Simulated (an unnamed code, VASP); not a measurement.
## Two plane-wave programs on Mg2ZnTe3

File INCAR:

```
ALGO = Normal
EDIFF = 1E-6
ENCUT = 520
GGA = PE
ISIF = 2
ISMEAR = -1
LASPH = T
LCHARG = T
LELF = T
LREAL = F
LVHAR = T
LWAVE = F
NBANDS = 26
NELM = 100
PREC = Accurate
SIGMA = 0.02
```

The input KPOINTS:

```
k-points
0
Gamma
  8 8 8
```

Contents of POSCAR:

```
Mg2ZnTe3
1.0
   -2.0895432767      2.0895432767      8.9006636488
    2.0895432767     -2.0895432767      8.9006636488
    2.0895432767      2.0895432767     -8.9006636488
Mg Te Zn
2 3 1
Direct
    0.8336734824      0.8336734824      0.0000000000
    0.1663265176      0.1663265176      0.0000000000
    0.6643497590      0.6643497590      0.0000000000
    0.0000000000      0.0000000000      0.0000000000
    0.3356502410      0.3356502410      0.0000000000
    0.5000000000      0.5000000000      0.0000000000
```

Input for the unnamed code:

```yaml
crystal:
  lattice:
    - [-2.0895432767, 2.0895432767, 8.9006636488]
    - [2.0895432767, -2.0895432767, 8.9006636488]
    - [2.0895432767, 2.0895432767, -8.9006636488]
  atoms:
    - { symbol: Mg, position: [0.8336734824, 0.8336734824, 0.0] }
    - { symbol: Te, position: [0.664349759, 0.664349759, 0.0] }
    - { symbol: Mg, position: [0.1663265176, 0.1663265176, 0.0] }
    - { symbol: Te, position: [0.0, 0.0, 0.0] }
    - { symbol: Zn, position: [0.5, 0.5, 0.0] }
    - { symbol: Te, position: [0.335650241, 0.335650241, 0.0] }
kpoints:
  mp_grid: { grid: [8, 8, 8] }
hamiltonian:
  xc: pbe
scf:
  occupations: { method: fermi_dirac, width: 0.02 }
  n_extra_bands: 5
output:
  forces: true
  stress: true
  eigenvalues: true
```

Alike in both runs: task single point; functional PBE; k mesh 8 × 8 × 8; occupations fermi-dirac, width 0.02 eV; no spin polarisation.

|  | VASP | unnamed code |
| --- | --- | --- |
| version | VASP 6.6.1 | unnamed code |
| potentials or method | VASP PAW PBE potentials, release 64 (Mg, Te, Zn) | plane waves, PAW |
| plane-wave cutoff (eV) | 520 | 420 |
| valence electrons in the cell | 34 | 80 |

|  | VASP | unnamed code | unnamed code less VASP |
| --- | --- | --- | --- |
| pressure (GPa) | 0.0 | 0.0 | +0.01 |

VASP's potentials hold 34 valence electrons a cell and the unnamed code's 80, so a difference there can come from the potentials and not from the codes.

Neither program's run includes spin-orbit coupling.

Time and hardware:

- unnamed code: 14 s of wall time on 2 threads of an Arm Neoverse V1, started by `dft run input.yaml --threads 2 --pin off --max-ram 3686MiB --backend cpu --events-out ev --progress --plain --runs-dir out`.

Each time is that of a single run on a shared host, so it is rough. A time includes anything else that the run computed. The unnamed code was a development build.
